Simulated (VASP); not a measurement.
# Ba3PrBr (P6/mmm) in VASP: relaxation of cell and atoms with PBE

Aim: the relaxation of cell and atoms of Ba3PrBr with PBE.

All numbers are computed with VASP 6.6.1; they aren't measurements. Logs are shortened: lines on timing, memory, paths and dates and some standing lists are left out, and cuts for length are marked.

## (1) The cell of the first run

It takes space group P6/mmm (No. 191, hexagonal). The conventional cell has a = 8.387 Å, b = 8.387 Å, c = 5.693 Å, α = 90.00°, β = 90.00°, γ = 120.00°. Ba (site symmetry mmm) has 6 Ba at 4.19 to 5.69 Å and 2 Pr at 4.19 Å and 4 Br at 5.07 Å within 5.7 Å. Pr (site symmetry 6/mmm) has 2 Br at 2.85 Å within 3.8 Å. Br (site symmetry 6/mmm) has 2 Pr at 2.85 Å within 3.8 Å.

The cell was generated, and may not be a known phase.

## (2) Relaxation of cell and atoms, PBE

File INCAR:

```
ALGO = Normal ; EDIFF = 1E-7
EDIFFG = -0.01 ; ENCUT = 500
GGA = PE ; GGA_COMPAT = False
IBRION = 2 ; ISIF = 3
ISMEAR = 0 ; LASPH = True
LCHARG = False ; LMAXMIX = 6
LREAL = False ; LWAVE = False
NELM = 200 ; NELMIN = 4
NSW = 100 ; PREC = Accurate
SIGMA = 0.1
```

File KPOINTS:

```
k-points
0
Gamma
  6 6 8
```

File POSCAR:

```
Ba3PrBr
1.0
    8.3870837175      0.0000000000      0.0000000000
   -4.1935418588      7.2634275630      0.0000000000
    0.0000000000      0.0000000000      5.6927357392
Ba Pr Br
3 1 1
Direct
    0.5000000000      0.0000000000      0.0000000000
    0.0000000000      0.5000000000      0.0000000000
    0.5000000000      0.5000000000      0.0000000000
    0.0000000000      0.0000000000      0.0000000000
    0.0000000000      0.0000000000      0.5000000000
```

Potentials or basis: VASP PAW PBE potentials, release 64 (Ba_sv, Pr_3, Br), 4f in core.

On the command line:

```console
cat potpaw_PBE.64/Ba_sv/POTCAR potpaw_PBE.64/Pr_3/POTCAR potpaw_PBE.64/Br/POTCAR > POTCAR
mpirun -np 1 vasp_std > vasp.out
```

OUTCAR:

```text
EDIFF = 1E-7
   EDIFFG = -0.01
   ENCUT = 500
   GGA = PE
   IBRION = 2
   ISIF = 3
   ISMEAR = 0
   LASPH = True
   LREAL = False
   NELM = 200
   NELMIN = 4
   NSW = 100
   PREC = Accurate

 ion  position               nearest neighbor table
   1  0.500  0.000  0.000-   2 4.19   2 4.19   4 4.19   4 4.19   3 4.19   3 4.19
   2  0.000  0.500  0.000-   1 4.19   1 4.19   3 4.19   3 4.19   4 4.19   4 4.19
   3  0.500  0.500  0.000-   4 4.19   4 4.19   2 4.19   2 4.19   1 4.19   1 4.19
   4  0.000  0.000  0.000-   5 2.85   5 2.85   3 4.19   3 4.19   1 4.19   1 4.19   2 4.19   2 4.19

   5  0.000  0.000  0.500-   4 2.85   4 2.85

  LATTYP: Found a hexagonal cell.
 ALAT       =     8.3870837175
 C/A-ratio  =     0.6787503179

  Lattice vectors:

 A1 = (   8.3870837175,   0.0000000000,   0.0000000000)
 A2 = (  -4.1935418588,   7.2634275630,   0.0000000000)
 A3 = (   0.0000000000,   0.0000000000,   5.6927357392)

Analysis of symmetry for initial positions (statically):
=====================================================================
 Subroutine PRICEL returns:
 Original cell was already a primitive cell.

 Routine SETGRP: Setting up the symmetry group for a
 hexagonal supercell.

 Subroutine GETGRP returns: Found 24 space group operations
 (whereof 24 operations were pure point group operations)
 out of a pool of 24 trial point group operations.

The static configuration has the point symmetry D_6h.

Analysis of symmetry for dynamics (positions and initial velocities):
=====================================================================
 Subroutine PRICEL returns:
 Original cell was already a primitive cell.

 Routine SETGRP: Setting up the symmetry group for a
 hexagonal supercell.

 Subroutine GETGRP returns: Found 24 space group operations
 (whereof 24 operations were pure point group operations)
 out of a pool of 24 trial point group operations.

The dynamic configuration has the point symmetry D_6h.

 Subroutine INISYM returns: Found 24 space group operations
 (whereof 24 operations are pure point group operations),
 and found     1 'primitive' translations

----------------------------------------------------------------------------------------

                                     Primitive cell

  volume of cell :     346.7956

  direct lattice vectors                    reciprocal lattice vectors
     8.387083717  0.000000000  0.000000000     0.119230955  0.068838024  0.000000000
    -4.193541859  7.263427563  0.000000000     0.000000000  0.137676048  0.000000000
     0.000000000  0.000000000  5.692735739     0.000000000  0.000000000  0.175662466

  length of vectors
     8.387083717  8.387083718  5.692735739     0.137676048  0.137676048  0.175662466

  position of ions in fractional coordinates (direct lattice)
     0.500000000  0.000000000  0.000000000
     0.000000000  0.500000000  0.000000000
     0.500000000  0.500000000  0.000000000
     0.000000000  0.000000000  0.000000000
     0.000000000  0.000000000  0.500000000

  ion indices of the primitive-cell ions
   primitive index   ion index
                 1           1
                 2           2
                 3           3
                 4           4
                 5           5

----------------------------------------------------------------------------------------

 KPOINTS: k-points

Automatic generation of k-mesh.
 Grid dimensions read from file:
 generate k-points for:    6    6    8

 Generating k-lattice:

  Cartesian coordinates                     Fractional coordinates (reciprocal lattice)
     0.019871826  0.011473004  0.000000000     0.166666667 -0.000000000  0.000000000
     0.000000000  0.022946008  0.000000000     0.000000000  0.166666667  0.000000000
     0.000000000  0.000000000  0.021957808     0.000000000  0.000000000  0.125000000

  Length of vectors
     0.022946008  0.022946008  0.021957808

  Shift w.r.t. Gamma in fractional coordinates (k-lattice)
     0.000000000  0.000000000  0.000000000

 Subroutine IBZKPT returns following result:
 ===========================================

 Found     35 irreducible k-points:

 Following reciprocal coordinates:
            Coordinates               Weight
  0.000000  0.000000  0.000000      1.000000
  0.166667 -0.000000  0.000000      6.000000
  0.333333 -0.000000  0.000000      6.000000
  0.500000  0.000000  0.000000      3.000000
  0.166667  0.166667  0.000000      6.000000
  0.333333  0.166667  0.000000     12.000000
[... 16 lines left out ...]
  0.166667 -0.000000  0.375000     12.000000
  0.333333 -0.000000  0.375000     12.000000
 [... further k-points ...]
   k-points           NKPTS =     35   k-points in BZ     NKDIM =     35   number of bands    NBANDS=     28
   number of dos      NEDOS =    301   number of ions     NIONS =      5
   total plane-waves  NPLWV = 172032
   dimension x,y,z NGX =    64 NGY =   64 NGZ =   42
   dimension x,y,z NGXF=   128 NGYF=  128 NGZF=   84
   ions per type =               3   1   1
   NGX,Y,Z   is equivalent  to a cutoff of  12.69, 12.69, 12.27 a.u.
   NGXF,Y,Z  is equivalent  to a cutoff of  25.37, 25.37, 24.53 a.u.
 SYSTEM =  unknown system
   PREC   = accura    normal or accurate (medium, high low for compatibility)
   ISTART =      0    job   : 0-new  1-cont  2-samecut
   ICHARG =      2    charge: 1-file 2-atom 10-const
   ISPIN  =      1    spin polarized calculation?
   LNONCOLLINEAR =      F non collinear calculations
   LSORBIT =      F    spin-orbit coupling
   LASPH  =      T    aspherical Exc in radial PAW
   ENCUT  =  500.0 eV  36.75 Ry    6.06 a.u.  15.29 15.29 10.38*2*pi/ulx,y,z
   NELM   =    200;   NELMIN=  4; NELMDL= -5     # of ELM steps
   EDIFF  = 0.1E-06   stopping-criterion for ELM
   LREAL  =      F    real-space projection
   EDIFFG = -.1E-01   stopping-criterion for IOM
   NSW    =    100    number of steps for IOM
   IBRION =      2    ionic relax: 0-MD 1-quasi-New 2-CG
   NFREE  =      1    steps in history (QN), initial steepest desc. (CG)
   ISIF   =      3    stress and relaxation
   ISYM   =      2    0-nonsym 1-usesym 2-fastsym
   POTIM  = 0.5000    time-step for ionic-motion
   TEBEG  =    0.0;   TEEND  =   0.0 temperature during run
   PSTRESS=    0.0 pullay stress
   NELECT =      48.0000    total number of electrons
   NUPDOWN=      -1.0000    fix difference up-down
   EMIN   =  10.00;   EMAX   =-10.00  energy-range for DOS
   EFERMI =   0.00;   METHOD = LEGACY
   ISMEAR =     0;   SIGMA  =   0.10  broadening in eV -4-tet -1-fermi 0-gaus
   EFERMI_NEDOS =   21; number of points for ismear=-14 and -15
   IALGO  =     38    algorithm
   IMIX   =      4    mixing-type and parameters
     AMIX     =   0.40;   BMIX     =  1.00
     AMIX_MAG =   1.60;   BMIX_MAG =  1.00
  volume/ion in A,a.u.               =      69.36       468.06
  Fermi-wavevector in a.u.,A,eV,Ry     =   0.846832  1.600281  9.757075  0.717125
  Thomas-Fermi vector in A             =   1.962242
   LORBIT       =      0    0 simple, 1 ext, 2 COOP (PROOUT), +10 PAW based schemes
   GGA     = PE    functional components
   LHFCALC =     F    Hartree Fock is set to
   AEXX    =    0.0000 exact exchange contribution
   IVDW    =     0    specifies the selected vdW correction
   LEPSILON=     F    determine dielectric tensor
   LRPA    =     F    only Hartree local field effects (RPA)
 conjugate gradient relaxation of ions
 non-spin polarized calculation
 Gauss-broadening in eV      SIGMA  =   0.10
  energy-cutoff  :      500.00
  volume of cell :      346.80
 maximum number of plane-waves:      8829
 NGX is ok and might be reduce to    64
   NGX = 31   NGY = 31   NGZ = 21

--------------------------------------- Ionic step        1  -------------------------------------------

 number of electron      47.9999999 magnetization

 Free energy of the ion-electron system (eV)
  ---------------------------------------------------
  ext. energy  EPLUGINS =         0.00000000
  ---------------------------------------------------
  free energy    TOTEN  =       -12.19716261 eV

  energy without entropy =      -12.15397682  energy(sigma->0) =      -12.17556971

------------------------ aborting loop because EDIFF is reached ----------------------------------------

  FORCE on cell =-STRESS in cart. coord.  units (eV):
  Direction    XX          YY          ZZ          XY          YZ          ZX
  --------------------------------------------------------------------------------------
  -------------------------------------------------------------------------------------
  Total        0.4051283      0.4051283     -0.2394620     -0.0000000     -0.0000000      0.0000000
  in kB        1.8716710      1.8716710     -1.1063019     -0.0000000     -0.0000000      0.0000000
  external PRESSURE =       0.8790134 kB  Pullay stress =       0.0000000 kB
[... 102 lines left out ...]
  energy  without entropy=      -12.1579466762  energy(sigma->0) =      -12.17933354

--------------------------------------- Ionic step        4  -------------------------------------------

 number of electron      47.9999997 magnetization

 Free energy of the ion-electron system (eV)
  ---------------------------------------------------
  ext. energy  EPLUGINS =         0.00000000
  ---------------------------------------------------
  free energy    TOTEN  =       -12.20088831 eV

  energy without entropy =      -12.15800088  energy(sigma->0) =      -12.17944459

 E-fermi :   1.1892     XC(G=0):  -6.5961

 val. band max:        1.1878057126   @ k =   0.0000   0.0000   0.3750
 cond. band min:       1.1940273645   @ k =   0.1667  -0.0000   0.0000
 fundamental gap:      0.0062216519
 Fermi energy:         1.1892351735

 k-point     1 :       0.0000    0.0000    0.0000
  band No.  band energies     occupation
      1     -36.4187      2.00000
      2     -28.1587      2.00000
      3     -28.1200      2.00000
      4     -28.1200      2.00000
      5     -18.6548      2.00000
      6     -18.2720      2.00000
[... 733 lines left out ...]
     27       1.6335      0.00000
     28       1.9205      0.00000

 [... further k-points ...]

------------------------ aborting loop because EDIFF is reached ----------------------------------------

  FORCE on cell =-STRESS in cart. coord.  units (eV):
  Direction    XX          YY          ZZ          XY          YZ          ZX
  --------------------------------------------------------------------------------------
  -------------------------------------------------------------------------------------
  Total        0.0019391      0.0019391      0.0083482     -0.0000000      0.0000000      0.0000000
  in kB        0.0088362      0.0088362      0.0380407     -0.0000000      0.0000000      0.0000000
  external PRESSURE =       0.0185711 kB  Pullay stress =       0.0000000 kB
[... 20 lines left out ...]
  FREE ENERGIE OF THE ION-ELECTRON SYSTEM (eV)
  ---------------------------------------------------
  free  energy   TOTEN  =       -12.2008883080 eV

  energy  without entropy=      -12.1580008793  energy(sigma->0) =      -12.17944459

 reached required accuracy - stopping structural energy minimisation
```

Wall time 9.2 min (1 thread of Intel Xeon 6975P-C (Granite Rapids), shared host); peak memory 0.67 GiB.

Results:

```yaml
Free_energy: -12.2009 eV
Relaxed_volume: 70.32 Å³/atom
Relaxed_cell: a = 8.457 Å, b = 8.457 Å, c = 5.676 Å, α = 90.00°, β = 90.00°, γ = 120.00°
Space_group_after_relaxing_to_0.1_Å: P6/mmm (No. 191)
Energy_gained_by_relaxing: 0.7 meV/atom
Ionic_steps: 4
Pressure_after_relaxing: 0.0 GPa
Band_gap_on_the_k_mesh: zero (bands 24 and 25 overlap by 0.54 eV)
```

The path:
```
step  energy change (eV)  largest force (eV/Å)  pressure (GPa)  volume (Å³)
   1              0.0000                0.0000            0.09       346.80
   2             -0.0027                0.0000            0.06       348.70
   3             -0.0036                0.0000            0.04       350.45
   4             -0.0037                0.0000            0.00       351.60
```

Final structure:
```
Ba Pr Br
1.0
     8.45717    0.00000    0.00000
    -4.22858    7.32412    0.00000
     0.00000    0.00000    5.67638
Ba Pr Br
3 1 1
Cartesian
  0.0000 7.3241 5.6764
  6.3429 3.6621 0.0000
  2.1143 3.6621 5.6764
  0.0000 0.0000 0.0000
  8.4572 0.0000 2.8382
```

Caveat: spin-orbit coupling is left out, which moves the levels of the heavy elements; the 4f electrons are frozen in the core, so they carry no moment and show no levels; the run has no spin polarisation.
